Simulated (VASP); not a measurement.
# Lu8Pd8Pb3 (a cell with a defect) in VASP: single point with PBEsol

Aim: the single point of Lu8Pd8Pb3 (a cell with a defect) with PBEsol.

All numbers are computed with VASP 6.6.1; they aren't measurements. Logs are shortened: lines on timing, memory, paths and dates and some standing lists are left out, and cuts for length are marked.

### 1 The cell of the first run

The cell holds a defect, 19 atoms: a = 7.597 Å, b = 7.597 Å, c = 7.031 Å, α = 90.00°, β = 90.00°, γ = 90.00°.

### 2 Single point, PBEsol

The input, INCAR:

```
  PREC = Accurate
  ENCUT = 520
  EDIFF = 1E-6
  ISMEAR = 0
  SIGMA = 0.1
  LREAL = Auto
  LASPH = True
  NELM = 60
  ALGO = Normal
  ISIF = 2
  LWAVE = False
  LCHARG = False
  GGA = PS
  NBANDS = 176
```

The input, KPOINTS:

```
Automatic mesh
0
Gamma
  2 2 2
```

The input, POSCAR:

```
Lu8Pd8Pb3
1.0
    7.5970045000      0.0000000000      0.0000000000
    0.0000000000      7.5970045000      0.0000000000
    0.0000000000      0.0000000000      7.0309570600
Pd Lu Pb
8 8 3
Direct
    0.3482945153      0.8857408206     -0.0054097898
    0.1135747649      0.3473721781     -0.0050432679
    0.6519705234      0.1135157943     -0.0054038162
    0.8866341990      0.6517979554     -0.0050553573
    0.3482856960      0.8857052803      0.5079790659
    0.1136225469      0.3474229876      0.5076289002
    0.6519588082      0.1134802540      0.5079868885
    0.8866827708      0.6518542934      0.5076279046
    0.1745349763      0.6488587706      0.2512437475
    0.3509329236      0.1732731631      0.2512958030
    0.8257190054      0.3503642784      0.2513364802
    0.6493247437      0.8259481747      0.2512800156
    0.1879281498      0.6303860949      0.7513349826
    0.3688341898      0.1878985329      0.7512869094
    0.8123312287      0.3688334001      0.7512448099
    0.6314183439      0.8113228049      0.7512962965
    0.0001271554     -0.0003914701     -0.2487099530
    0.5001489732      0.4995980982      0.0087720632
    0.5001081676      0.4996224499      0.4938070266
```

Potentials or basis: VASP PAW PBE potentials, release 64 (Pd, Lu, Pb_d).

The run is started by

```console
> cat potpaw_PBE.64/Pd/POTCAR potpaw_PBE.64/Lu/POTCAR potpaw_PBE.64/Pb_d/POTCAR > POTCAR
> mpirun -np 1 vasp_std > vasp.out
```

OUTCAR:

```text
PREC = Accurate
   ENCUT = 520
   EDIFF = 1E-6
   ISMEAR = 0
   LREAL = Auto
   LASPH = True
   NELM = 60
   ISIF = 2
   GGA = PS

 ion  position               nearest neighbor table
   1  0.348  0.886  0.995-  16 2.81  10 2.83  13 2.86  14 2.87   9 2.87   3 2.88  12 2.95  18 3.15
                            17 3.27   5 3.42
   2  0.114  0.347  0.995-  13 2.81  11 2.83  14 2.86  15 2.86  10 2.87   4 2.88   9 2.95  18 3.16
                            17 3.26   6 3.43
   3  0.652  0.114  0.995-  14 2.81  12 2.83  15 2.86  16 2.87  11 2.87   1 2.88  10 2.95  18 3.15
                            17 3.27   7 3.42
   4  0.887  0.652  0.995-  15 2.81   9 2.83  16 2.86  13 2.86  12 2.87   2 2.88  11 2.95  18 3.16
                            17 3.26   8 3.43
   5  0.348  0.886  0.508-  16 2.81  10 2.83  13 2.86  14 2.87   9 2.87   7 2.88  12 2.95  19 3.15
                            17 3.27   1 3.42
   6  0.114  0.347  0.508-  13 2.81  11 2.83  14 2.86  15 2.86  10 2.87   8 2.88   9 2.95  19 3.16
                            17 3.27   2 3.43
   7  0.652  0.113  0.508-  14 2.81  12 2.83  15 2.86  16 2.87  11 2.87   5 2.88  10 2.95  19 3.15
                            17 3.27   3 3.42
   8  0.887  0.652  0.508-  15 2.81   9 2.83  16 2.86  13 2.86  12 2.87   6 2.88  11 2.95  19 3.16
                            17 3.26   4 3.43
   9  0.175  0.649  0.251-   4 2.83   8 2.83   1 2.87   5 2.87   2 2.95   6 2.95  18 3.21  19 3.21
                            11 3.49  13 3.52  13 3.52
  10  0.351  0.173  0.251-   1 2.83   5 2.83   6 2.87   2 2.87   7 2.95   3 2.95  19 3.22  18 3.22
                            12 3.48  14 3.52  14 3.52
  11  0.826  0.350  0.251-   6 2.83   2 2.83   7 2.87   3 2.87   8 2.95   4 2.95  19 3.21  18 3.21
                             9 3.49  15 3.52  15 3.52
  12  0.649  0.826  0.251-   7 2.83   3 2.83   4 2.87   8 2.87   1 2.95   5 2.95  18 3.22  19 3.22
                            10 3.48  16 3.52  16 3.52
  13  0.188  0.630  0.751-   6 2.81   2 2.81   1 2.86   5 2.86   4 2.86   8 2.86  18 3.14  19 3.14
                            17 3.15  15 3.48   9 3.52   9 3.52  14 3.63  16 3.64
  14  0.369  0.188  0.751-   7 2.81   3 2.81   6 2.86   2 2.86   1 2.87   5 2.87  18 3.14  19 3.14
                            17 3.15  16 3.49  10 3.52  10 3.52  13 3.63  15 3.64
  15  0.812  0.369  0.751-   4 2.81   8 2.81   7 2.86   3 2.86   6 2.86   2 2.86  19 3.14  18 3.14
                            17 3.15  13 3.48  11 3.52  11 3.52  16 3.63  14 3.64
  16  0.631  0.811  0.751-   1 2.81   5 2.81   4 2.86   8 2.86   7 2.87   3 2.87  18 3.14  19 3.14
                            17 3.15  14 3.49  12 3.52  12 3.52  15 3.63  13 3.64
  17  0.000  1.000  0.751-  16 3.15  14 3.15  15 3.15  13 3.15   8 3.26   2 3.26   4 3.26   6 3.27
                             1 3.27   7 3.27   3 3.27   5 3.27
  18  0.500  0.500  0.009-  16 3.14  14 3.14  13 3.14  15 3.14   3 3.15   1 3.15   4 3.16   2 3.16
                             9 3.21  11 3.21  12 3.22  10 3.22  19 3.41  19 3.62
  19  0.500  0.500  0.494-  16 3.14  14 3.14  15 3.14  13 3.14   5 3.15   7 3.15   6 3.16   8 3.16
                            11 3.21   9 3.21  10 3.22  12 3.22  18 3.41  18 3.62

  LATTYP: Found a simple tetragonal cell.
 ALAT       =     7.5970045000
 C/A-ratio  =     0.9254907062

  Lattice vectors:

 A1 = (   7.5970045000,   0.0000000000,   0.0000000000)
 A2 = (   0.0000000000,   7.5970045000,   0.0000000000)
 A3 = (   0.0000000000,   0.0000000000,   7.0309570600)

Analysis of symmetry for initial positions (statically):
=====================================================================
 Subroutine PRICEL returns:
 Original cell was already a primitive cell.

 Routine SETGRP: Setting up the symmetry group for a
 simple tetragonal supercell.

 Subroutine GETGRP returns: Found  2 space group operations
 (whereof  1 operations were pure point group operations)
 out of a pool of 16 trial point group operations.

The static configuration has the point symmetry C_1 .
 The point group associated with its full space group is S_2 .

Analysis of symmetry for dynamics (positions and initial velocities):
=====================================================================
 Subroutine PRICEL returns:
 Original cell was already a primitive cell.

 Routine SETGRP: Setting up the symmetry group for a
 simple tetragonal supercell.

 Subroutine GETGRP returns: Found  2 space group operations
 (whereof  1 operations were pure point group operations)
 out of a pool of 16 trial point group operations.

The dynamic configuration has the point symmetry C_1 .
 The point group associated with its full space group is S_2 .

 Subroutine INISYM returns: Found  2 space group operations
 (whereof  1 operations are pure point group operations),
[... 70 lines left out ...]
     0.065815414  0.000000000  0.000000000     0.500000000  0.000000000  0.000000000
     0.000000000  0.065815414  0.000000000     0.000000000  0.500000000  0.000000000
     0.000000000  0.000000000  0.071114074     0.000000000  0.000000000  0.500000000

  Length of vectors
     0.065815414  0.065815414  0.071114074

  Shift w.r.t. Gamma in fractional coordinates (k-lattice)
     0.000000000  0.000000000  0.000000000

 Subroutine IBZKPT returns following result:
 ===========================================

 Found      8 irreducible k-points:

 Following reciprocal coordinates:
            Coordinates               Weight
  0.000000  0.000000  0.000000      1.000000
  0.500000  0.000000  0.000000      1.000000
  0.000000  0.500000  0.000000      1.000000
  0.500000  0.500000  0.000000      1.000000
  0.000000  0.000000  0.500000      1.000000
  0.500000  0.000000  0.500000      1.000000
  0.000000  0.500000  0.500000      1.000000
  0.500000  0.500000  0.500000      1.000000
   k-points           NKPTS =      8   k-points in BZ     NKDIM =      8   number of bands    NBANDS=    176
   number of dos      NEDOS =    301   number of ions     NIONS =     19
   total plane-waves  NPLWV = 194400
   dimension x,y,z NGX =    60 NGY =   60 NGZ =   54
   dimension x,y,z NGXF=   120 NGYF=  120 NGZF=  108
   ions per type =               8   8   3
   NGX,Y,Z   is equivalent  to a cutoff of  13.13, 13.13, 12.77 a.u.
   NGXF,Y,Z  is equivalent  to a cutoff of  26.26, 26.26, 25.54 a.u.
 SYSTEM =  unknown system
   PREC   = accura    normal or accurate (medium, high low for compatibility)
   ISTART =      0    job   : 0-new  1-cont  2-samecut
   ICHARG =      2    charge: 1-file 2-atom 10-const
   ISPIN  =      1    spin polarized calculation?
   LNONCOLLINEAR =      F non collinear calculations
   LSORBIT =      F    spin-orbit coupling
   LASPH  =      T    aspherical Exc in radial PAW
   ENCUT  =  520.0 eV  38.22 Ry    6.18 a.u.  14.13 14.13 13.07*2*pi/ulx,y,z
   NELM   =     60;   NELMIN=  2; NELMDL= -5     # of ELM steps
   EDIFF  = 0.1E-05   stopping-criterion for ELM
   LREAL  =      T    real-space projection
   EDIFFG = 0.1E-04   stopping-criterion for IOM
   NSW    =      0    number of steps for IOM
   IBRION =     -1    ionic relax: 0-MD 1-quasi-New 2-CG
   NFREE  =      0    steps in history (QN), initial steepest desc. (CG)
   ISIF   =      2    stress and relaxation
   ISYM   =      2    0-nonsym 1-usesym 2-fastsym
   POTIM  = 0.5000    time-step for ionic-motion
   TEBEG  =    0.0;   TEEND  =   0.0 temperature during run
   PSTRESS=    0.0 pullay stress
   NELECT =     322.0000    total number of electrons
   NUPDOWN=      -1.0000    fix difference up-down
   EMIN   =  10.00;   EMAX   =-10.00  energy-range for DOS
   EFERMI =   0.00;   METHOD = LEGACY
   ISMEAR =     0;   SIGMA  =   0.10  broadening in eV -4-tet -1-fermi 0-gaus
   EFERMI_NEDOS =   21; number of points for ismear=-14 and -15
   IALGO  =     38    algorithm
   IMIX   =      4    mixing-type and parameters
     AMIX     =   0.40;   BMIX     =  1.00
     AMIX_MAG =   1.60;   BMIX_MAG =  1.00
  volume/ion in A,a.u.               =      21.36       144.13
  Fermi-wavevector in a.u.,A,eV,Ry     =   1.515632  2.864129 31.254485  2.297140
  Thomas-Fermi vector in A             =   2.625130
   LORBIT       =      0    0 simple, 1 ext, 2 COOP (PROOUT), +10 PAW based schemes
   GGA     = PS    functional components
   LHFCALC =     F    Hartree Fock is set to
   AEXX    =    0.0000 exact exchange contribution
   IVDW    =     0    specifies the selected vdW correction
   LEPSILON=     F    determine dielectric tensor
   LRPA    =     F    only Hartree local field effects (RPA)
 non-spin polarized calculation
 Gauss-broadening in eV      SIGMA  =   0.10
  energy-cutoff  :      520.00
  volume of cell :      405.79
 maximum number of plane-waves:     10960
 NGX is ok and might be reduce to    60

 number of electron     322.0000001 magnetization

 Free energy of the ion-electron system (eV)
  ---------------------------------------------------
  ext. energy  EPLUGINS =         0.00000000
  ---------------------------------------------------
  free energy    TOTEN  =      -112.41464563 eV

  energy without entropy =     -112.37611381  energy(sigma->0) =     -112.39537972

 E-fermi :   5.8317     XC(G=0): -11.7791

 val. band max:        5.7669936186   @ k =   0.0000   0.0000   0.0000
 cond. band min:       5.8867901696   @ k =   0.0000   0.5000   0.0000
 fundamental gap:      0.1197965510
 Fermi energy:         5.8317400764

 k-point     1 :       0.0000    0.0000    0.0000
  band No.  band energies     occupation
      1     -50.2789      2.00000
      2     -50.2760      2.00000
      3     -50.2736      2.00000
      4     -50.2726      2.00000
      5     -50.0968      2.00000
      6     -50.0916      2.00000
[... 1397 lines left out ...]
    172       7.6763      0.00000
    173       7.7448      0.00000
 [bands above 173 left out]

------------------------ aborting loop because EDIFF is reached ----------------------------------------

  FORCE on cell =-STRESS in cart. coord.  units (eV):
  Direction    XX          YY          ZZ          XY          YZ          ZX
  --------------------------------------------------------------------------------------
  -------------------------------------------------------------------------------------
  Total        3.2118848      3.1621736      4.5730087     -0.0274122      0.0005276      0.0001334
  in kB       12.6815206     12.4852452     18.0556612     -0.1082319      0.0020833      0.0005266
  external PRESSURE =      14.4074757 kB  Pullay stress =       0.0000000 kB

 VOLUME and BASIS-vectors are now :
 -----------------------------------------------------------------------------
  energy-cutoff  :      520.00
  volume of cell :      405.79
      direct lattice vectors                 reciprocal lattice vectors
     7.597004500  0.000000000  0.000000000     0.131630829  0.000000000  0.000000000
     0.000000000  7.597004500  0.000000000     0.000000000  0.131630829  0.000000000
     0.000000000  0.000000000  7.030957060     0.000000000  0.000000000  0.142228148

 POSITION                                       TOTAL-FORCE (eV/Angst)
 -----------------------------------------------------------------------------------
      2.64600      6.72898      6.99292        -0.012749      0.000505      0.006305
      0.86283      2.63899      6.99550         0.005703     -0.007790      0.018838
      4.95302      0.86238      6.99296         0.013079     -0.001035      0.005464
      6.73576      4.95171      6.99541        -0.005569      0.007828      0.018844
      2.64593      6.72871      3.57158        -0.013079      0.001035     -0.005464
      0.86319      2.63937      3.56912         0.005569     -0.007828     -0.018844
[... 11 lines left out ...]
      3.79963      3.79545      0.06168        -0.000525      0.003550      0.001124
      3.79932      3.79563      3.47194         0.000525     -0.003550     -0.001124
 -----------------------------------------------------------------------------------
    total drift:                               -0.140092     -0.372291      0.033209

  FREE ENERGIE OF THE ION-ELECTRON SYSTEM (eV)
  ---------------------------------------------------
  free  energy   TOTEN  =      -112.4146456325 eV

  energy  without entropy=     -112.3761138118  energy(sigma->0) =     -112.39537972
```

Wall time 33 min (1 thread of Intel Xeon Platinum 8259CL at 2.50GHz (Skylake/Cascade Lake), shared host); peak memory 0.69 GiB.

Results:

| Quantity | Value |
| --- | --- |
| Free energy | -112.4146 eV |
| Pressure | 1.4 GPa |
| Largest force | 0.043 eV/Å |
| Band gap on the k mesh | zero (bands 161 and 162 overlap by 0.44 eV) |

Forces on the atoms (eV/Å):
```
Pd  -0.013  0.001  0.006
Pd   0.006 -0.008  0.019
Pd   0.013 -0.001  0.005
Pd  -0.006  0.008  0.019
Pd  -0.013  0.001 -0.005
Pd   0.006 -0.008 -0.019
Pd   0.013 -0.001 -0.006
Pd  -0.006  0.008 -0.019
Lu   0.019 -0.003  0.002
Lu  -0.010  0.042  0.000
Lu  -0.019  0.003 -0.002
Lu   0.010 -0.042  0.000
Lu   0.036  0.016 -0.002
Lu  -0.001  0.010  0.000
Lu  -0.036 -0.016  0.002
Lu   0.001 -0.010  0.000
Pb   0.000  0.000  0.000
Pb  -0.001  0.004  0.001
Pb   0.001 -0.004 -0.001
```

Caveat: the k points lie up to 0.45 Å⁻¹ apart; the PAW data sets were made with another functional, which shifts forces and pressure a little; spin-orbit coupling is left out, which moves the levels of the heavy elements.

The gap in the log of VASP goes by the Fermi energy; the results here count the filled bands.